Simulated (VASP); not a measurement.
# HfN (Fm-3m) in VASP: single point with PBEsol

Aim: the single point of HfN with PBEsol.

All numbers are computed with VASP 6.6.1; they aren't measurements. Logs are shortened: lines on timing, memory, paths and dates and some standing lists are left out, and cuts for length are marked.

## Step 1: The cell of the first run

It takes space group Fm-3m (No. 225, cubic). The conventional cell has a = 4.502 Å, b = 4.502 Å, c = 4.502 Å, α = 90.00°, β = 90.00°, γ = 90.00°. Hf (site symmetry m-3m) has 6 N at 2.25 Å within 3.0 Å. Within 3.0 Å of N (site symmetry m-3m) lie 6 Hf at 2.25 Å.

## Step 2: Single point, PBEsol, non-collinear spin, zero start, spin-orbit coupling

INCAR reads:

```
PREC     = Accurate       # precision mode
ENCUT    = 600            # plane-wave cutoff, eV
EDIFF    = 1E-6           # SCF threshold, eV
ISMEAR   = 0              # smearing method
SIGMA    = 0.1            # smearing width, eV
LREAL    = False          # projectors in reciprocal space
LASPH    = True           # aspherical terms in the spheres
NELM     = 200            # most SCF steps
ALGO     = Normal         # electronic algorithm
ISIF     = 2              # what is computed and relaxed
LWAVE    = False          # write WAVECAR
LCHARG   = False          # write CHGCAR
MAGMOM   = 0 0 0 0 0 0    # initial moments
LORBIT   = 11             # projections on sites
LSORBIT  = True           # spin-orbit coupling
GGA_COMPAT= False        
LORBMOM  = True         
LMAXMIX  = 4              # l up to which the mixer works
GGA      = PS             # functional
NBANDS   = 27             # bands
```

KPOINTS reads:

```
Automatic mesh
0
Gamma
  16 16 16
```

POSCAR reads:

```
HfN
1.0
    0.0000000000      2.2507733547      2.2507733547
    2.2507733547      0.0000000000      2.2507733547
    2.2507733547      2.2507733547      0.0000000000
Hf N
1 1
Direct
    0.0000000000      0.0000000000      0.0000000000
    0.5000000000      0.5000000000      0.5000000000
```

Potentials or basis: VASP PAW PBE potentials, release 64 (Hf_pv, N).

The run is started by

```console
> cat potpaw_PBE.64/Hf_pv/POTCAR potpaw_PBE.64/N/POTCAR > POTCAR
> mpirun -np 1 vasp_ncl > vasp.out
```

OUTCAR:

```text
PREC = Accurate
   ENCUT = 600
   EDIFF = 1E-6
   ISMEAR = 0
   LREAL = False
   LASPH = True
   NELM = 200
   ISIF = 2
   LORBIT = 11
   LSORBIT = True
   GGA = PS

 ion  position               nearest neighbor table
   1  0.000  0.000  0.000-   2 2.25   2 2.25   2 2.25   2 2.25   2 2.25   2 2.25
   2  0.500  0.500  0.500-   1 2.25   1 2.25   1 2.25   1 2.25   1 2.25   1 2.25

  LATTYP: Found a face centered cubic cell.
 ALAT       =     4.5015467094

  Lattice vectors:

 A1 = (   0.0000000000,   2.2507733547,   2.2507733547)
 A2 = (   2.2507733547,   0.0000000000,   2.2507733547)
 A3 = (   2.2507733547,   2.2507733547,   0.0000000000)

Analysis of symmetry for initial positions (statically):
=====================================================================
 Subroutine PRICEL returns:
 Original cell was already a primitive cell.

 Routine SETGRP: Setting up the symmetry group for a
 face centered cubic supercell.

 Subroutine GETGRP returns: Found 48 space group operations
 (whereof 48 operations were pure point group operations)
 out of a pool of 48 trial point group operations.

The static configuration has the point symmetry O_h .

Analysis of symmetry for dynamics (positions and initial velocities):
=====================================================================
 Subroutine PRICEL returns:
 Original cell was already a primitive cell.

 Routine SETGRP: Setting up the symmetry group for a
 face centered cubic supercell.

 Subroutine GETGRP returns: Found 48 space group operations
 (whereof 48 operations were pure point group operations)
 out of a pool of 48 trial point group operations.

The dynamic configuration has the point symmetry O_h .

Analysis of structural, dynamic, and magnetic symmetry:
=====================================================================
 Subroutine PRICEL returns:
 Original cell was already a primitive cell.

 Routine SETGRP: Setting up the symmetry group for a
 face centered cubic supercell.

 Subroutine GETGRP returns: Found 48 space group operations
 (whereof 48 operations were pure point group operations)
 out of a pool of 48 trial point group operations.

The overall configuration has the point symmetry O_h .

 Subroutine INISYM returns: Found 48 space group operations
 (whereof 48 operations are pure point group operations),
 and found     1 'primitive' translations

----------------------------------------------------------------------------------------

                                     Primitive cell

  volume of cell :      22.8047

[... 895 lines left out ...]
    total drift:                                0.000000      0.000000      0.000000

  FREE ENERGIE OF THE ION-ELECTRON SYSTEM (eV)
  ---------------------------------------------------
  free  energy   TOTEN  =       -23.6509494857 eV

  energy  without entropy=      -23.6481134696  energy(sigma->0) =      -23.64953148

 orbital moment (x)

 # of ion     p       d       tot
 ----------------------------------------
  1         0.000   0.000   0.000
  2         0.000   0.000   0.000
 ----------------------------------------
            0.000   0.000   0.000

 orbital moment (y)

 # of ion     p       d       tot
 ----------------------------------------
  1         0.000  -0.000  -0.000
  2         0.000   0.000   0.000
 ----------------------------------------
            0.000  -0.000  -0.000

 orbital moment (z)

 # of ion     p       d       tot
 ----------------------------------------
  1         0.000   0.000   0.000
  2        -0.000   0.000  -0.000
 ----------------------------------------
           -0.000   0.000   0.000

 Spin-Orbit-Coupling matrix elements

 Ion:    1  E_soc:     -1.2964090
 l=   1
     0.0000000    -0.2088946    -0.2088946
    -0.2088946     0.0000000    -0.2088946
    -0.2088946    -0.2088946     0.0000000
 l=   2
     0.0000000    -0.0020606     0.0000000    -0.0020606    -0.0051131
    -0.0020606     0.0000000    -0.0038348    -0.0020606    -0.0012783
     0.0000000    -0.0038348     0.0000000    -0.0038348     0.0000000
    -0.0020606    -0.0020606    -0.0038348     0.0000000    -0.0012783
    -0.0051131    -0.0012783     0.0000000    -0.0012783     0.0000000
 l=   3
     0.0000000     0.0000000     0.0000000     0.0000000     0.0000000     0.0000000     0.0000000
     0.0000000     0.0000000     0.0000000     0.0000000     0.0000000     0.0000000     0.0000000
     0.0000000     0.0000000     0.0000000     0.0000000     0.0000000     0.0000000     0.0000000
     0.0000000     0.0000000     0.0000000     0.0000000     0.0000000     0.0000000     0.0000000
     0.0000000     0.0000000     0.0000000     0.0000000     0.0000000     0.0000000     0.0000000
     0.0000000     0.0000000     0.0000000     0.0000000     0.0000000     0.0000000     0.0000000
     0.0000000     0.0000000     0.0000000     0.0000000     0.0000000     0.0000000     0.0000000

 Ion:    2  E_soc:     -0.0004028
 l=   1
     0.0000000    -0.0000671    -0.0000671
    -0.0000671     0.0000000    -0.0000671
    -0.0000671    -0.0000671     0.0000000
 l=   2
     0.0000000     0.0000000     0.0000000     0.0000000     0.0000000
     0.0000000     0.0000000     0.0000000     0.0000000     0.0000000
     0.0000000     0.0000000     0.0000000     0.0000000     0.0000000
     0.0000000     0.0000000     0.0000000     0.0000000     0.0000000
     0.0000000     0.0000000     0.0000000     0.0000000     0.0000000
 l=   3
     0.0000000     0.0000000     0.0000000     0.0000000     0.0000000     0.0000000     0.0000000
     0.0000000     0.0000000     0.0000000     0.0000000     0.0000000     0.0000000     0.0000000
     0.0000000     0.0000000     0.0000000     0.0000000     0.0000000     0.0000000     0.0000000
     0.0000000     0.0000000     0.0000000     0.0000000     0.0000000     0.0000000     0.0000000
     0.0000000     0.0000000     0.0000000     0.0000000     0.0000000     0.0000000     0.0000000
     0.0000000     0.0000000     0.0000000     0.0000000     0.0000000     0.0000000     0.0000000
     0.0000000     0.0000000     0.0000000     0.0000000     0.0000000     0.0000000     0.0000000

 total charge

# of ion       s       p       d       tot
------------------------------------------
    1        0.296   6.644   1.796   8.736
    2        1.225   2.494   0.000   3.719
--------------------------------------------------
tot          1.521   9.138   1.796  12.455

 magnetization (x)

# of ion       s       p       d       tot
------------------------------------------
    1       -0.000   0.000  -0.000   0.000
    2       -0.000   0.000   0.000  -0.000
--------------------------------------------------
tot         -0.000   0.000  -0.000   0.000

 magnetization (y)

# of ion       s       p       d       tot
------------------------------------------
    1       -0.000  -0.000  -0.000  -0.000
    2       -0.000   0.000   0.000   0.000
--------------------------------------------------
tot         -0.000   0.000  -0.000  -0.000

 magnetization (z)

# of ion       s       p       d       tot
------------------------------------------
    1        0.000   0.000   0.000   0.000
    2       -0.000   0.000   0.000  -0.000
--------------------------------------------------
tot         -0.000   0.000   0.000   0.000
```

OSZICAR:

```text
N       E                     dE             d eps       ncg     rms          rms(c)
DAV:   1     0.642960016196E+02    0.64296E+02   -0.86017E+03  7830   0.123E+03
DAV:   2    -0.224428071905E+02   -0.86739E+02   -0.81367E+02  9736   0.323E+02
DAV:   3    -0.263657671193E+02   -0.39230E+01   -0.38793E+01  9839   0.565E+01
DAV:   4    -0.263928501149E+02   -0.27083E-01   -0.27046E-01  9029   0.489E+00
DAV:   5    -0.263930522162E+02   -0.20210E-03   -0.20207E-03  9571   0.400E-01    0.573E+01
DAV:   6    -0.237509900950E+02    0.26421E+01   -0.76104E+00  9601   0.228E+01    0.446E+01
DAV:   7    -0.236790988618E+02    0.71891E-01   -0.57518E-01  8731   0.683E+00    0.275E+01
DAV:   8    -0.236595882704E+02    0.19511E-01   -0.12027E-01  9064   0.294E+00    0.880E+00
DAV:   9    -0.236524860983E+02    0.71022E-02   -0.12430E-02  9389   0.896E-01    0.173E+00
DAV:  10    -0.236510288842E+02    0.14572E-02   -0.56687E-03  8978   0.622E-01    0.120E+00
DAV:  11    -0.236509506008E+02    0.78283E-04   -0.39113E-04  9625   0.187E-01    0.692E-02
DAV:  12    -0.236509515657E+02   -0.96495E-06   -0.22302E-05  8775   0.413E-02    0.390E-02
DAV:  13    -0.236509496321E+02    0.19336E-05   -0.48125E-06  9007   0.201E-02    0.399E-02
DAV:  14    -0.236509494857E+02    0.14646E-06   -0.63505E-07  5224   0.861E-03
   1 F= -.23650949E+02 E0= -.23649531E+02  d E =-.283602E-02  mag=     0.0000    -0.0000    -0.0000
```

It took 8.8 min on 1 thread of Oxide Virtual Turin-like, shared host; peak memory 0.32 GiB.

What came out:

| Quantity | Value |
| --- | --- |
| Free energy | -23.6509 eV |
| Pressure | -2.1 GPa |
| Net moment | 0.00 μB per cell |
| Valence electrons inside the program's atomic spheres | Hf 8.74; N 3.72 |

Moments on the atoms (μB; x, y, z):
```
Hf  0.00 0.00 0.00
N   0.00 0.00 0.00
```

Caveat: the PAW data sets were made with another functional, which shifts forces and pressure a little.
